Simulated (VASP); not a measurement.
Here is a VASP 6.6.1 calculation.

The input INCAR:

```
SYSTEM = Se
PREC = Accurate ; ENCUT = 520
EDIFF = 1E-6 ; ISMEAR = -1
SIGMA = 0.05 ; LREAL = .False.
LASPH = .True. ; NELM = 80
ALGO = Normal ; ISIF = 2
LWAVE = .False. ; LCHARG = .False.
GGA = B5 ; ALDAX = 1.0
AGGAX = 1.0 ; AGGAC = 1.0
ALDAC = 0.0 ; NBANDS = 16
```

Contents of KPOINTS:

```
Automatic mesh
0
Gamma
  6 6 6
  0 0 0
```

POSCAR

```
Se
1.0
    5.7141951085      0.0000000000      0.0000000000
   -2.8570975543      4.9486381261      0.0000000000
    0.0000000000      0.0000000000      5.2016079110
Se
3
Direct
    0.1771350053      0.0000000000      0.3333333333
    0.0000000000      0.1771350053      0.6666666667
    0.8228649947      0.8228649947      0.0000000000
```

Potentials or basis: VASP PAW PBE potentials, release 64 (Se).

The run is started by

```console
$ cat potpaw_PBE.64/Se/POTCAR > POTCAR
$ mpirun -np 1 vasp_std > vasp.out
```

What does it give for the band gap on the k mesh?

1.40 eV (least direct gap 1.51 eV).

What does it give for the pressure?

-1.5 GPa.

What does it give for the largest force?

0.674 eV/Å.

Forces in eV/Å, atoms in the order of the input:
```
Se  -0.674  0.000  0.000
Se   0.337 -0.584  0.000
Se   0.337  0.584  0.000
```

Caveat: the PAW data sets were made with another functional, which shifts forces and pressure a little; this functional lacks dispersion, which binds layers or chains, so the pressure and a relaxed spacing across them are unreliable. A k mesh can miss the band edges.

Time and hardware: the BLYP single point behind this (3 atoms in its input) needed 62 s of wall time on one MPI rank of Intel Xeon 8481C. The host was shared, so the time is rough.
